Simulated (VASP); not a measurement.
MoS2:

```
Mo S
1.0
     1.58550    0.91539    6.11500
    -1.58550    0.91539    6.11500
     0.00000   -1.83078    6.11500
Mo S
1 2
Direct
  0.00000 0.00000 0.00000
  0.75000 0.75000 0.75000
  0.25000 0.25000 0.25000
```

Base run:

| Quantity | Value |
| --- | --- |
| Program | VASP 6.6.1 |
| Functional | PBE |
| Potentials or basis | VASP PAW PBE potentials, release 64 (Mo_sv, S) |
| Cutoff | 500 eV |
| k mesh | 8 × 8 × 8 |
| Occupations | methfessel-paxton, width 0.15 eV |
| Spin | no spin polarisation |

Its results: band gap on the k mesh zero (bands 13 and 14 overlap by 0.42 eV); pressure 7.8 GPa; largest force 0.976 eV/Å.

Task: The run is repeated on the same cell with these changes: k mesh from 8 × 8 × 8 to 4 × 4 × 4. What comes out?

Result: Band gap on the k mesh zero (bands 13 and 14 overlap by 0.27 eV); pressure 8.7 GPa; largest force 0.728 eV/Å.

Caveats: some runs use coarse meshes; the cell stands under pressure (at least some runs).

Of two timed runs behind this (PBE single point; inputs of 3 atoms), the shorter needed 29 s of wall time and the longer 2.5 min, on one MPI rank of Intel Xeon Platinum 8488C (Sapphire Rapids). Launch command: `mpirun -np 1 vasp_std > vasp.out`. The hosts were shared, so the times are rough.
